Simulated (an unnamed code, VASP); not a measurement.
# One calculation of FeO, two programs

Contents of INCAR:

```
PREC     = Accurate       # precision mode
ENCUT    = 800            # plane-wave cutoff, eV
EDIFF    = 1E-6           # SCF threshold, eV
ISMEAR   = -1             # smearing method
SIGMA    = 0.05           # smearing width, eV
LREAL    = False          # projectors in reciprocal space
LASPH    = True           # aspherical terms in the spheres
NELM     = 300            # most SCF steps
ALGO     = All            # electronic algorithm
ISIF     = 2              # what is computed and relaxed
LWAVE    = False          # write WAVECAR
LCHARG   = True           # write CHGCAR
ISPIN    = 2              # spin polarisation
MAGMOM   = 0.8 0          # initial moments
LORBIT   = 11             # projections on sites
NUPDOWN  = 0.8            # fixed moment
LMAXMIX  = 4              # l up to which the mixer works
GGA      = PE             # functional
LVHAR    = True         
NBANDS   = 18             # bands
GGA_COMPAT= False        
ISEARCH  = 1            
KPAR     = 4
```

File KPOINTS:

```
regular mesh
0
Gamma
  10 10 10
```

The input POSCAR:

```
FeO
1.0
   -1.6021034130      1.6021034130      2.0833922500
    1.6021034130     -1.6021034130      2.0833922500
    1.6021034130      1.6021034130     -2.0833922500
Fe O
1 1
Direct
    0.0000000000      0.0000000000      0.0000000000
    0.5000000000      0.5000000000      0.0000000000
```

Contents of input.yaml:

```yaml
crystal:
  lattice:
    - [-1.602103413, 1.602103413, 2.08339225]
    - [1.602103413, -1.602103413, 2.08339225]
    - [1.602103413, 1.602103413, -2.08339225]
  atoms:
    - { symbol: Fe, position: [0.0, 0.0, 0.0], spin: 0.8 }
    - { symbol: O, position: [0.5, 0.5, 0.0] }
hamiltonian:
  xc: pbe
  pseudopotentials: { kind: paw }
magnetization:
  spin_polarized: true
  initial_magnetization: 0.8
  spin_locking: { lock_magnetization: hard }
kpoints:
  mp_grid: { grid: [10, 10, 10] }
scf:
  occupations: { method: fermi_dirac, width: 0.05 }
  lower_state_search: "off"
output:
  forces: true
  stress: true
  eigenvalues: true
```

Alike in both runs: task single point; functional PBE; k mesh 10 × 10 × 10; occupations fermi-dirac, width 0.05 eV; collinear spin; fixed moment 0.8 μB.

```csv
,VASP,unnamed code
version,VASP 6.6.1,unnamed code
potentials or method,"VASP PAW PBE potentials, release 64 (Fe, O)",unnamed-code PAW
plane-wave cutoff (eV),800,420
valence electrons in the cell,14,22
```

|  | VASP | unnamed code | unnamed code less VASP |
| --- | --- | --- | --- |
| pressure (GPa) | -24.6 | -24.5 | +0.09 |
| traceless stress, the component that is largest in VASP (GPa) | -1.93 | -2.57 | -0.639 |
| net moment per atom (μB) | 0.40 | 0.40 | 0.000 |
| size of the moment on the site where the two differ most (μB) | 0.80 | 0.75 | -0.046 |

Site moments also hang on the region over which each program counts them. VASP's potentials hold 14 valence electrons a cell and the unnamed code's 22, so a difference there can come from the potentials and not from the codes.

Time and hardware:

- unnamed code: 25 s of wall time on 2 threads of an Arm Neoverse V1, started by `dft run input.yaml --threads 2 --pin off --max-ram 5632MiB --backend cpu --events-out ev --progress --plain --runs-dir out`.

Each time is that of a single run on a shared host, so it is rough. A time includes anything else that the run computed. The unnamed code was a development build.
